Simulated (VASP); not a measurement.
# Si2Sn5 (P4mm) in VASP: single point with PBE

Aim: the single point of Si2Sn5 with PBE.

All numbers are computed with VASP 6.6.1; they aren't measurements. Logs are shortened: lines on timing, memory, paths and dates and some standing lists are left out, and cuts for length are marked.

**1. The cell of the first run**

Symmetry: P4mm, No. 99, tetragonal system. Conventional cell: a = 4.223 Å, b = 4.223 Å, c = 10.649 Å, α = 90.00°, β = 90.00°, γ = 90.00°. Within 3.6 Å of Si (site symmetry 2mm) lie 3 Sn at 2.76 to 2.82 Å and 4 Si at 2.99 Å. Within 3.6 Å of Sn (site symmetry 2mm) lie 1 Si at 2.76 Å and 5 Sn at 2.99 to 3.19 Å. Sn (site symmetry 2mm) has 7 Sn at 2.99 to 3.53 Å within 3.9 Å. Sn (site symmetry 4mm) has 4 Si at 2.82 Å and 4 Sn at 3.53 Å within 3.7 Å.

The cell was generated, and may not be a known phase.

**2. Single point, PBE**

INCAR

```
SYSTEM = Si2Sn5
ALGO = Normal ; EDIFF = 1E-6
ENCUT = 500 ; GGA = PE
GGA_COMPAT = .False. ; ISIF = 2
ISMEAR = 0 ; LASPH = .True.
LCHARG = .True. ; LELF = .True.
LREAL = .False. ; LVHAR = .True.
LWAVE = .False. ; NBANDS = 48
NELM = 120 ; PREC = Accurate
SIGMA = 0.2
```

KPOINTS

```
k-points
0
Gamma
  4 4 2
  0 0 0
```

POSCAR

```
Si2Sn5
1.0
    4.2234729340      0.0000000000      0.0000000000
    0.0000000000      4.2234729340      0.0000000000
    0.0000000000      0.0000000000     10.6489509504
Si Sn
2 5
Direct
    0.0000000000      0.5000000000      0.8686771702
    0.5000000000      0.0000000000      0.8686771702
    0.0000000000      0.5000000000      0.6092110051
    0.5000000000      0.0000000000      0.6092110051
    0.0000000000      0.5000000000      0.3096605344
    0.5000000000      0.0000000000      0.3096605344
    0.5000000000      0.5000000000      0.0437420508
```

Potentials or basis: VASP PAW PBE potentials, release 64 (Si, Sn_d).

Command:

```bash
> cat potpaw_PBE.64/Si/POTCAR potpaw_PBE.64/Sn_d/POTCAR > POTCAR
> mpirun -np 1 vasp_std > vasp.out
```

OUTCAR:

```text
SYSTEM = Si2Sn5
   EDIFF = 1E-6
   ENCUT = 500
   GGA = PE
   ISIF = 2
   ISMEAR = 0
   LASPH = .True.
   LREAL = .False.
   NELM = 120
   PREC = Accurate

 ion  position               nearest neighbor table
   1  0.000  0.500  0.869-   3 2.76   7 2.82   7 2.82   2 2.99   2 2.99   2 2.99   2 2.99
   2  0.500  0.000  0.869-   4 2.76   7 2.82   7 2.82   1 2.99   1 2.99   1 2.99   1 2.99
   3  0.000  0.500  0.609-   1 2.76   4 2.99   4 2.99   4 2.99   4 2.99   5 3.19
   4  0.500  0.000  0.609-   2 2.76   3 2.99   3 2.99   3 2.99   3 2.99   6 3.19
   5  0.000  0.500  0.310-   6 2.99   6 2.99   6 2.99   6 2.99   3 3.19   7 3.53   7 3.53
   6  0.500  0.000  0.310-   5 2.99   5 2.99   5 2.99   5 2.99   4 3.19   7 3.53   7 3.53
   7  0.500  0.500  0.044-   1 2.82   2 2.82   2 2.82   1 2.82   5 3.53   6 3.53   6 3.53   5 3.53

  LATTYP: Found a simple tetragonal cell.
 ALAT       =     4.2234729340
 C/A-ratio  =     2.5213730778

  Lattice vectors:

 A1 = (   4.2234729340,   0.0000000000,   0.0000000000)
 A2 = (   0.0000000000,   4.2234729340,   0.0000000000)
 A3 = (   0.0000000000,   0.0000000000,  10.6489509504)

Analysis of symmetry for initial positions (statically):
=====================================================================
 Subroutine PRICEL returns:
 Original cell was already a primitive cell.

 Routine SETGRP: Setting up the symmetry group for a
 simple tetragonal supercell.

 Subroutine GETGRP returns: Found  8 space group operations
 (whereof  8 operations were pure point group operations)
 out of a pool of 16 trial point group operations.

The static configuration has the point symmetry C_4v.

Analysis of symmetry for dynamics (positions and initial velocities):
=====================================================================
 Subroutine PRICEL returns:
 Original cell was already a primitive cell.

 Routine SETGRP: Setting up the symmetry group for a
 simple tetragonal supercell.

 Subroutine GETGRP returns: Found  8 space group operations
 (whereof  8 operations were pure point group operations)
 out of a pool of 16 trial point group operations.

The dynamic configuration has the point symmetry C_4v.

 Subroutine INISYM returns: Found  8 space group operations
 (whereof  8 operations are pure point group operations),
 and found     1 'primitive' translations

----------------------------------------------------------------------------------------

                                     Primitive cell

  volume of cell :     189.9530

  direct lattice vectors                    reciprocal lattice vectors
     4.223472934  0.000000000  0.000000000     0.236771968  0.000000000  0.000000000
     0.000000000  4.223472934  0.000000000     0.000000000  0.236771968  0.000000000
     0.000000000  0.000000000 10.648950950     0.000000000  0.000000000  0.093905964

  length of vectors
     4.223472934  4.223472934 10.648950950     0.236771968  0.236771968  0.093905964

  position of ions in fractional coordinates (direct lattice)
     0.000000000  0.500000000  0.868677170
     0.500000000  0.000000000  0.868677170
     0.000000000  0.500000000  0.609211005
     0.500000000  0.000000000  0.609211005
     0.000000000  0.500000000  0.309660534
     0.500000000  0.000000000  0.309660534
     0.500000000  0.500000000  0.043742051

  ion indices of the primitive-cell ions
   primitive index   ion index
                 1           1
                 2           2
                 3           3
                 4           4
                 5           5
                 6           6
                 7           7

----------------------------------------------------------------------------------------

 KPOINTS: k-points

Automatic generation of k-mesh.
 Grid dimensions read from file:
 generate k-points for:    4    4    2

 Generating k-lattice:

  Cartesian coordinates                     Fractional coordinates (reciprocal lattice)
     0.059192992  0.000000000  0.000000000     0.250000000  0.000000000  0.000000000
     0.000000000  0.059192992  0.000000000     0.000000000  0.250000000  0.000000000
     0.000000000  0.000000000  0.046952982     0.000000000  0.000000000  0.500000000

  Length of vectors
     0.059192992  0.059192992  0.046952982

  Shift w.r.t. Gamma in fractional coordinates (k-lattice)
     0.000000000  0.000000000  0.000000000

 Subroutine IBZKPT returns following result:
 ===========================================

 Found     12 irreducible k-points:

 Following reciprocal coordinates:
            Coordinates               Weight
  0.000000  0.000000  0.000000      1.000000
  0.250000  0.000000  0.000000      4.000000
  0.500000  0.000000  0.000000      2.000000
  0.250000  0.250000  0.000000      4.000000
  0.500000  0.250000  0.000000      4.000000
  0.500000  0.500000  0.000000      1.000000
  0.000000  0.000000  0.500000      1.000000
  0.250000  0.000000  0.500000      4.000000
  0.500000  0.000000  0.500000      2.000000
  0.250000  0.250000  0.500000      4.000000
  0.500000  0.250000  0.500000      4.000000
  0.500000  0.500000  0.500000      1.000000
   k-points           NKPTS =     12   k-points in BZ     NKDIM =     12   number of bands    NBANDS=     48
   number of dos      NEDOS =    301   number of ions     NIONS =      7
   total plane-waves  NPLWV =  81920
   dimension x,y,z NGX =    32 NGY =   32 NGZ =   80
   dimension x,y,z NGXF=    64 NGYF=   64 NGZF=  160
   ions per type =               2   5
   NGX,Y,Z   is equivalent  to a cutoff of  12.60, 12.60, 12.49 a.u.
   NGXF,Y,Z  is equivalent  to a cutoff of  25.19, 25.19, 24.98 a.u.
 SYSTEM =  Si2Sn5
   PREC   = accura    normal or accurate (medium, high low for compatibility)
   ISTART =      0    job   : 0-new  1-cont  2-samecut
   ICHARG =      2    charge: 1-file 2-atom 10-const
   ISPIN  =      1    spin polarized calculation?
   LNONCOLLINEAR =      F non collinear calculations
   LSORBIT =      F    spin-orbit coupling
   LASPH  =      T    aspherical Exc in radial PAW
   ENCUT  =  500.0 eV  36.75 Ry    6.06 a.u.   7.70  7.70 19.42*2*pi/ulx,y,z
   NELM   =    120;   NELMIN=  2; NELMDL= -5     # of ELM steps
   EDIFF  = 0.1E-05   stopping-criterion for ELM
   LREAL  =      F    real-space projection
   EDIFFG = 0.1E-04   stopping-criterion for IOM
   NSW    =      0    number of steps for IOM
   IBRION =     -1    ionic relax: 0-MD 1-quasi-New 2-CG
   NFREE  =      0    steps in history (QN), initial steepest desc. (CG)
   ISIF   =      2    stress and relaxation
   ISYM   =      2    0-nonsym 1-usesym 2-fastsym
   POTIM  = 0.5000    time-step for ionic-motion
   TEBEG  =    0.0;   TEEND  =   0.0 temperature during run
   PSTRESS=    0.0 pullay stress
   NELECT =      78.0000    total number of electrons
   NUPDOWN=      -1.0000    fix difference up-down
   EMIN   =  10.00;   EMAX   =-10.00  energy-range for DOS
   EFERMI =   0.00;   METHOD = LEGACY
   ISMEAR =     0;   SIGMA  =   0.20  broadening in eV -4-tet -1-fermi 0-gaus
   EFERMI_NEDOS =   21; number of points for ismear=-14 and -15
   IALGO  =     38    algorithm
   IMIX   =      4    mixing-type and parameters
     AMIX     =   0.40;   BMIX     =  1.00
     AMIX_MAG =   1.60;   BMIX_MAG =  1.00
  volume/ion in A,a.u.               =      27.14       183.12
  Fermi-wavevector in a.u.,A,eV,Ry     =   1.216814  2.299445 20.145288  1.480637
  Thomas-Fermi vector in A             =   2.352156
   LORBIT       =      0    0 simple, 1 ext, 2 COOP (PROOUT), +10 PAW based schemes
   GGA     = PE    functional components
   LHFCALC =     F    Hartree Fock is set to
   AEXX    =    0.0000 exact exchange contribution
   IVDW    =     0    specifies the selected vdW correction
   LEPSILON=     F    determine dielectric tensor
   LRPA    =     F    only Hartree local field effects (RPA)
 non-spin polarized calculation
 Gauss-broadening in eV      SIGMA  =   0.20
  energy-cutoff  :      500.00
  volume of cell :      189.95
 maximum number of plane-waves:      4870
 NGX is ok and might be reduce to    32

 number of electron      77.9999985 magnetization

 Free energy of the ion-electron system (eV)
  ---------------------------------------------------
  ext. energy  EPLUGINS =         0.00000000
  ---------------------------------------------------
  free energy    TOTEN  =       -27.94453232 eV

  energy without entropy =      -27.87455666  energy(sigma->0) =      -27.90954449

 E-fermi :   6.6766     XC(G=0):  -9.7328

 val. band max:        6.6140479476   @ k =   0.2500   0.0000   0.0000
 cond. band min:       6.7473537134   @ k =   0.2500   0.0000   0.5000
 fundamental gap:      0.1333057658
 Fermi energy:         6.6765819730

 k-point     1 :       0.0000    0.0000    0.0000
  band No.  band energies     occupation
      1     -15.1713      2.00000
      2     -15.0152      2.00000
      3     -15.0050      2.00000
      4     -14.9958      2.00000
      5     -14.9193      2.00000
      6     -14.9193      2.00000
[... 40 lines left out ...]
     47      10.0819      0.00000
     48      10.9458      0.00000

 k-point     2 :       0.2500    0.0000    0.0000
  band No.  band energies     occupation
      1     -15.0863      2.00000
      2     -14.9780      2.00000
      3     -14.9468      2.00000
      4     -14.9199      2.00000
      5     -14.9022      2.00000
      6     -14.8998      2.00000
[... 40 lines left out ...]
     47      10.5526      0.00000
     48      10.6728      0.00000

 k-point     3 :       0.5000    0.0000    0.0000
  band No.  band energies     occupation
      1     -14.8945      2.00000
      2     -14.8938      2.00000
      3     -14.8717      2.00000
      4     -14.8714      2.00000
      5     -14.8595      2.00000
      6     -14.8554      2.00000
[... 448 lines left out ...]
     47      10.9679      0.00000
     48      11.2369      0.00000

 k-point    12 :       0.5000    0.5000    0.5000
  band No.  band energies     occupation
      1     -15.0522      2.00000
      2     -15.0522      2.00000
      3     -14.9428      2.00000
      4     -14.9362      2.00000
      5     -14.8657      2.00000
      6     -14.8657      2.00000
[... 40 lines left out ...]
     47      11.2736      0.00000
     48      12.3658      0.00000

------------------------ aborting loop because EDIFF is reached ----------------------------------------

  FORCE on cell =-STRESS in cart. coord.  units (eV):
  Direction    XX          YY          ZZ          XY          YZ          ZX
  --------------------------------------------------------------------------------------
  -------------------------------------------------------------------------------------
  Total       -0.0479517     -0.0479517     -0.2446176      0.0000000      0.0000000     -0.0000000
  in kB       -0.4044533     -0.4044533     -2.0632509      0.0000000      0.0000000     -0.0000000
  external PRESSURE =      -0.9573858 kB  Pullay stress =       0.0000000 kB

 VOLUME and BASIS-vectors are now :
 -----------------------------------------------------------------------------
  energy-cutoff  :      500.00
  volume of cell :      189.95
      direct lattice vectors                 reciprocal lattice vectors
     4.223472934  0.000000000  0.000000000     0.236771968  0.000000000  0.000000000
     0.000000000  4.223472934  0.000000000     0.000000000  0.236771968  0.000000000
     0.000000000  0.000000000 10.648950950     0.000000000  0.000000000  0.093905964

 POSITION                                       TOTAL-FORCE (eV/Angst)
 -----------------------------------------------------------------------------------
      0.00000      2.11174      9.25050         0.000000     -0.000000      0.016836
      2.11174      0.00000      9.25050        -0.000000     -0.000000      0.016836
      0.00000      2.11174      6.48746         0.000000     -0.000000     -0.001858
      2.11174      0.00000      6.48746        -0.000000     -0.000000     -0.001858
      0.00000      2.11174      3.29756        -0.000000     -0.000000     -0.023585
      2.11174      0.00000      3.29756        -0.000000     -0.000000     -0.023585
      2.11174      2.11174      0.46581        -0.000000      0.000000      0.017214
 -----------------------------------------------------------------------------------
    total drift:                                0.000000     -0.000000      0.000571

  FREE ENERGIE OF THE ION-ELECTRON SYSTEM (eV)
  ---------------------------------------------------
  free  energy   TOTEN  =       -27.9445323224 eV

  energy  without entropy=      -27.8745566649  energy(sigma->0) =      -27.90954449
```

It took 2.7 min on 1 thread of Intel Xeon 8481C, shared host; peak memory 0.3 GiB.

Results:

| Item | Value |
| --- | --- |
| Free energy | -27.9445 eV |
| Pressure | -0.1 GPa |
| Largest force | 0.024 eV/Å |
| Band gap on the k mesh | zero (bands 39 and 40 overlap by 2.98 eV) |

Forces on the atoms (eV/Å):
```
Si   0.000  0.000  0.017
Si   0.000  0.000  0.017
Sn   0.000  0.000 -0.002
Sn   0.000  0.000 -0.002
Sn   0.000  0.000 -0.024
Sn   0.000  0.000 -0.024
Sn   0.000  0.000  0.017
```

Caveat: the k points lie up to 0.37 Å⁻¹ apart, too coarse for converged energies and pressures of a metal; spin-orbit coupling is left out, which moves the levels of the heavy elements.

The gap in the log of VASP goes by the Fermi energy; the results here count the filled bands.